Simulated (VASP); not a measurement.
# Sc3PIr4 (Pm-3m) in VASP: single point with PBE

Aim: the single point of Sc3PIr4 with PBE.

Everything below comes from runs of VASP 6.6.1. Logs are shortened: lines on timing, memory, paths and dates and some standing lists are left out, and cuts for length are marked.

## Step 1: The cell of the first run

The structure is cubic, space group Pm-3m (No. 221). The conventional cell has a = 5.239 Å, b = 5.239 Å, c = 5.239 Å, α = 90.00°, β = 90.00°, γ = 90.00°. Sc (site symmetry 4/mmm) has 6 Ir at 2.62 Å within 3.5 Å. P (site symmetry m-3m) has 6 Ir at 2.62 Å within 3.5 Å. Within 3.5 Å of Ir (site symmetry m-3m) lie 6 Sc at 2.62 Å. Within 3.5 Å of Ir (site symmetry 4/mmm) lie 4 Sc at 2.62 Å and 2 P at 2.62 Å.

The cell was generated, and may not be a known phase.

## Step 2: Single point, PBE

INCAR reads:

```
SYSTEM = Sc3PIr4
ALGO = Normal ; EDIFF = 1E-6
ENCUT = 500 ; GGA = PE
GGA_COMPAT = .False. ; ISIF = 2
ISMEAR = 0 ; LASPH = .True.
LCHARG = .False. ; LREAL = .False.
LWAVE = .False. ; NBANDS = 47
NELM = 120 ; PREC = Accurate
SIGMA = 0.2
```

KPOINTS reads:

```
k-points
0
Gamma
  3 3 3
  0 0 0
```

POSCAR reads:

```
Sc3PIr4
1.0
    5.2386081800      0.0000000000      0.0000000000
    0.0000000000      5.2386081800      0.0000000000
    0.0000000000      0.0000000000      5.2386081800
Sc P Ir
3 1 4
Direct
    0.0000000000      0.0000000000      0.5000000000
    0.0000000000      0.5000000000      0.0000000000
    0.5000000000      0.0000000000      0.0000000000
    0.5000000000      0.5000000000      0.5000000000
    0.0000000000      0.0000000000      0.0000000000
    0.5000000000      0.5000000000      0.0000000000
    0.5000000000      0.0000000000      0.5000000000
    0.0000000000      0.5000000000      0.5000000000
```

Potentials or basis: VASP PAW PBE potentials, release 64 (Sc_sv, P, Ir).

Command:

```
cat potpaw_PBE.64/Sc_sv/POTCAR potpaw_PBE.64/P/POTCAR potpaw_PBE.64/Ir/POTCAR > POTCAR
mpirun -np 1 vasp_std > vasp.out
```

OUTCAR:

```text
SYSTEM = Sc3PIr4
   EDIFF = 1E-6
   ENCUT = 500
   GGA = PE
   ISIF = 2
   ISMEAR = 0
   LASPH = .True.
   LREAL = .False.
   NELM = 120
   PREC = Accurate

 ion  position               nearest neighbor table
   1  0.000  0.000  0.500-   5 2.62   7 2.62   8 2.62   5 2.62   8 2.62   7 2.62
   2  0.000  0.500  0.000-   5 2.62   6 2.62   8 2.62   8 2.62   5 2.62   6 2.62
   3  0.500  0.000  0.000-   5 2.62   6 2.62   7 2.62   7 2.62   6 2.62   5 2.62
   4  0.500  0.500  0.500-   6 2.62   7 2.62   8 2.62   6 2.62   7 2.62   8 2.62
   5  0.000  0.000  0.000-   1 2.62   2 2.62   3 2.62   1 2.62   2 2.62   3 2.62
   6  0.500  0.500  0.000-   2 2.62   3 2.62   4 2.62   4 2.62   3 2.62   2 2.62
   7  0.500  0.000  0.500-   1 2.62   3 2.62   4 2.62   3 2.62   4 2.62   1 2.62
   8  0.000  0.500  0.500-   1 2.62   2 2.62   4 2.62   2 2.62   1 2.62   4 2.62

  LATTYP: Found a simple cubic cell.
 ALAT       =     5.2386081800

  Lattice vectors:

 A1 = (   5.2386081800,   0.0000000000,   0.0000000000)
 A2 = (   0.0000000000,   5.2386081800,   0.0000000000)
 A3 = (   0.0000000000,   0.0000000000,   5.2386081800)

Analysis of symmetry for initial positions (statically):
=====================================================================
 Subroutine PRICEL returns:
 Original cell was already a primitive cell.

 Routine SETGRP: Setting up the symmetry group for a
 simple cubic supercell.

 Subroutine GETGRP returns: Found 48 space group operations
 (whereof 48 operations were pure point group operations)
 out of a pool of 48 trial point group operations.

The static configuration has the point symmetry O_h .

Analysis of symmetry for dynamics (positions and initial velocities):
=====================================================================
 Subroutine PRICEL returns:
 Original cell was already a primitive cell.

 Routine SETGRP: Setting up the symmetry group for a
 simple cubic supercell.

 Subroutine GETGRP returns: Found 48 space group operations
 (whereof 48 operations were pure point group operations)
 out of a pool of 48 trial point group operations.

The dynamic configuration has the point symmetry O_h .

 Subroutine INISYM returns: Found 48 space group operations
 (whereof 48 operations are pure point group operations),
 and found     1 'primitive' translations

----------------------------------------------------------------------------------------

                                     Primitive cell

  volume of cell :     143.7632

  direct lattice vectors                    reciprocal lattice vectors
     5.238608180  0.000000000  0.000000000     0.190890398  0.000000000  0.000000000
     0.000000000  5.238608180  0.000000000     0.000000000  0.190890398  0.000000000
     0.000000000  0.000000000  5.238608180     0.000000000  0.000000000  0.190890398

  length of vectors
     5.238608180  5.238608180  5.238608180     0.190890398  0.190890398  0.190890398

  position of ions in fractional coordinates (direct lattice)
     0.000000000  0.000000000  0.500000000
     0.000000000  0.500000000  0.000000000
     0.500000000  0.000000000  0.000000000
     0.500000000  0.500000000  0.500000000
     0.000000000  0.000000000  0.000000000
     0.500000000  0.500000000  0.000000000
     0.500000000  0.000000000  0.500000000
     0.000000000  0.500000000  0.500000000

  ion indices of the primitive-cell ions
   primitive index   ion index
                 1           1
                 2           2
                 3           3
                 4           4
                 5           5
                 6           6
                 7           7
                 8           8

----------------------------------------------------------------------------------------

 KPOINTS: k-points

Automatic generation of k-mesh.
 Grid dimensions read from file:
 generate k-points for:    3    3    3

 Generating k-lattice:

  Cartesian coordinates                     Fractional coordinates (reciprocal lattice)
     0.063630133  0.000000000  0.000000000     0.333333333  0.000000000  0.000000000
     0.000000000  0.063630133  0.000000000     0.000000000  0.333333333  0.000000000
     0.000000000  0.000000000  0.063630133     0.000000000  0.000000000  0.333333333

  Length of vectors
     0.063630133  0.063630133  0.063630133

  Shift w.r.t. Gamma in fractional coordinates (k-lattice)
     0.000000000  0.000000000  0.000000000

 Subroutine IBZKPT returns following result:
 ===========================================

 Found      4 irreducible k-points:

 Following reciprocal coordinates:
            Coordinates               Weight
  0.000000  0.000000  0.000000      1.000000
  0.333333  0.000000  0.000000      6.000000
  0.333333  0.333333  0.000000     12.000000
  0.333333  0.333333  0.333333      8.000000
   k-points           NKPTS =      4   k-points in BZ     NKDIM =      4   number of bands    NBANDS=     47
   number of dos      NEDOS =    301   number of ions     NIONS =      8
   total plane-waves  NPLWV =  64000
   dimension x,y,z NGX =    40 NGY =   40 NGZ =   40
   dimension x,y,z NGXF=    80 NGYF=   80 NGZF=   80
   ions per type =               3   1   4
   NGX,Y,Z   is equivalent  to a cutoff of  12.69, 12.69, 12.69 a.u.
   NGXF,Y,Z  is equivalent  to a cutoff of  25.39, 25.39, 25.39 a.u.
 SYSTEM =  Sc3PIr4
   PREC   = accura    normal or accurate (medium, high low for compatibility)
   ISTART =      0    job   : 0-new  1-cont  2-samecut
   ICHARG =      2    charge: 1-file 2-atom 10-const
   ISPIN  =      1    spin polarized calculation?
   LNONCOLLINEAR =      F non collinear calculations
   LSORBIT =      F    spin-orbit coupling
   LASPH  =      T    aspherical Exc in radial PAW
   ENCUT  =  500.0 eV  36.75 Ry    6.06 a.u.   9.55  9.55  9.55*2*pi/ulx,y,z
   NELM   =    120;   NELMIN=  2; NELMDL= -5     # of ELM steps
   EDIFF  = 0.1E-05   stopping-criterion for ELM
   LREAL  =      F    real-space projection
   EDIFFG = 0.1E-04   stopping-criterion for IOM
   NSW    =      0    number of steps for IOM
   IBRION =     -1    ionic relax: 0-MD 1-quasi-New 2-CG
   NFREE  =      0    steps in history (QN), initial steepest desc. (CG)
   ISIF   =      2    stress and relaxation
   ISYM   =      2    0-nonsym 1-usesym 2-fastsym
   POTIM  = 0.5000    time-step for ionic-motion
   TEBEG  =    0.0;   TEEND  =   0.0 temperature during run
   PSTRESS=    0.0 pullay stress
   NELECT =      74.0000    total number of electrons
   NUPDOWN=      -1.0000    fix difference up-down
   EMIN   =  10.00;   EMAX   =-10.00  energy-range for DOS
   EFERMI =   0.00;   METHOD = LEGACY
   ISMEAR =     0;   SIGMA  =   0.20  broadening in eV -4-tet -1-fermi 0-gaus
   EFERMI_NEDOS =   21; number of points for ismear=-14 and -15
   IALGO  =     38    algorithm
   IMIX   =      4    mixing-type and parameters
     AMIX     =   0.40;   BMIX     =  1.00
     AMIX_MAG =   1.60;   BMIX_MAG =  1.00
  volume/ion in A,a.u.               =      17.97       121.27
  Fermi-wavevector in a.u.,A,eV,Ry     =   1.312007  2.479334 23.420557  1.721362
  Thomas-Fermi vector in A             =   2.442429
   LORBIT       =      0    0 simple, 1 ext, 2 COOP (PROOUT), +10 PAW based schemes
   GGA     = PE    functional components
   LHFCALC =     F    Hartree Fock is set to
   AEXX    =    0.0000 exact exchange contribution
   IVDW    =     0    specifies the selected vdW correction
   LEPSILON=     F    determine dielectric tensor
   LRPA    =     F    only Hartree local field effects (RPA)
 non-spin polarized calculation
 Gauss-broadening in eV      SIGMA  =   0.20
  energy-cutoff  :      500.00
  volume of cell :      143.76
 maximum number of plane-waves:      3743
 NGX is ok and might be reduce to    40

 number of electron      73.9999988 magnetization

 Free energy of the ion-electron system (eV)
  ---------------------------------------------------
  ext. energy  EPLUGINS =         0.00000000
  ---------------------------------------------------
  free energy    TOTEN  =       -60.63477516 eV

  energy without entropy =      -60.55469508  energy(sigma->0) =      -60.59473512

 E-fermi :   5.9376     XC(G=0): -11.6452

 val. band max:        5.7442214769   @ k =   0.3333   0.0000   0.0000
 cond. band min:       5.9709462386   @ k =   0.3333   0.3333   0.0000
 fundamental gap:      0.2267247617
 Fermi energy:         5.9376326093

 k-point     1 :       0.0000    0.0000    0.0000
  band No.  band energies     occupation
      1     -42.6836      2.00000
      2     -42.6719      2.00000
      3     -42.6719      2.00000
      4     -21.4060      2.00000
      5     -21.4060      2.00000
      6     -21.4060      2.00000
[... 39 lines left out ...]
     46       9.7819      0.00000
     47      10.1929      0.00000

 k-point     2 :       0.3333    0.0000    0.0000
  band No.  band energies     occupation
      1     -42.6793      2.00000
      2     -42.6726      2.00000
      3     -42.6701      2.00000
      4     -21.4164      2.00000
      5     -21.3970      2.00000
      6     -21.3970      2.00000
[... 39 lines left out ...]
     46       9.5256      0.00000
     47       9.7847      0.00000

 k-point     3 :       0.3333    0.3333    0.0000
  band No.  band energies     occupation
      1     -42.6756      2.00000
      2     -42.6713      2.00000
      3     -42.6699      2.00000
      4     -21.4316      2.00000
      5     -21.4126      2.00000
      6     -21.4060      2.00000
[... 39 lines left out ...]
     46       8.9939      0.00000
     47       9.1890      0.00000

 k-point     4 :       0.3333    0.3333    0.3333
  band No.  band energies     occupation
      1     -42.6725      2.00000
      2     -42.6695      2.00000
      3     -42.6695      2.00000
      4     -21.4395      2.00000
      5     -21.4286      2.00000
      6     -21.4286      2.00000
[... 39 lines left out ...]
     46       8.5921      0.00000
     47       8.5929      0.00000

------------------------ aborting loop because EDIFF is reached ----------------------------------------

  FORCE on cell =-STRESS in cart. coord.  units (eV):
  Direction    XX          YY          ZZ          XY          YZ          ZX
  --------------------------------------------------------------------------------------
  -------------------------------------------------------------------------------------
  Total        0.9473900      0.9473900      0.9473900      0.0000000     -0.0000000      0.0000000
  in kB       10.5582420     10.5582420     10.5582420      0.0000000     -0.0000000      0.0000000
  external PRESSURE =      10.5582420 kB  Pullay stress =       0.0000000 kB

 VOLUME and BASIS-vectors are now :
 -----------------------------------------------------------------------------
  energy-cutoff  :      500.00
  volume of cell :      143.76
      direct lattice vectors                 reciprocal lattice vectors
     5.238608180  0.000000000  0.000000000     0.190890398  0.000000000  0.000000000
     0.000000000  5.238608180  0.000000000     0.000000000  0.190890398  0.000000000
     0.000000000  0.000000000  5.238608180     0.000000000  0.000000000  0.190890398

 POSITION                                       TOTAL-FORCE (eV/Angst)
 -----------------------------------------------------------------------------------
      0.00000      0.00000      2.61930         0.000000      0.000000      0.000000
      0.00000      2.61930      0.00000         0.000000      0.000000      0.000000
      2.61930      0.00000      0.00000         0.000000      0.000000      0.000000
      2.61930      2.61930      2.61930         0.000000      0.000000      0.000000
      0.00000      0.00000      0.00000         0.000000      0.000000      0.000000
      2.61930      2.61930      0.00000         0.000000      0.000000      0.000000
      2.61930      0.00000      2.61930         0.000000      0.000000      0.000000
      0.00000      2.61930      2.61930         0.000000      0.000000      0.000000
 -----------------------------------------------------------------------------------
    total drift:                                0.000000      0.000000     -0.000000

  FREE ENERGIE OF THE ION-ELECTRON SYSTEM (eV)
  ---------------------------------------------------
  free  energy   TOTEN  =       -60.6347751644 eV

  energy  without entropy=      -60.5546950826  energy(sigma->0) =      -60.59473512
```

It took 80 s on 1 thread of Intel Xeon (Emerald Rapids), shared host; peak memory 0.26 GiB.

What came out:

| Item | Value |
| --- | --- |
| Free energy | -60.6348 eV |
| Pressure | 1.1 GPa |
| Band gap on the k mesh | zero (bands 37 and 38 overlap by 0.39 eV) |

Levels at points of the mesh, in eV from the Fermi level:
| k point | band 34 | band 35 | band 36 | band 37 | band 38 | band 39 | band 40 | band 41 |
| --- | --- | --- | --- | --- | --- | --- | --- | --- |
| (0.00, 0.00, 0.00) | -0.37 | -0.37 | -0.37 | -0.36 | -0.36 | -0.36 | 2.13 | 2.32 |

Caveat: the k points lie up to 0.40 Å⁻¹ apart; spin-orbit coupling is left out, which moves the levels of the heavy elements.

The gap in the log of VASP goes by the Fermi energy; the results here count the filled bands.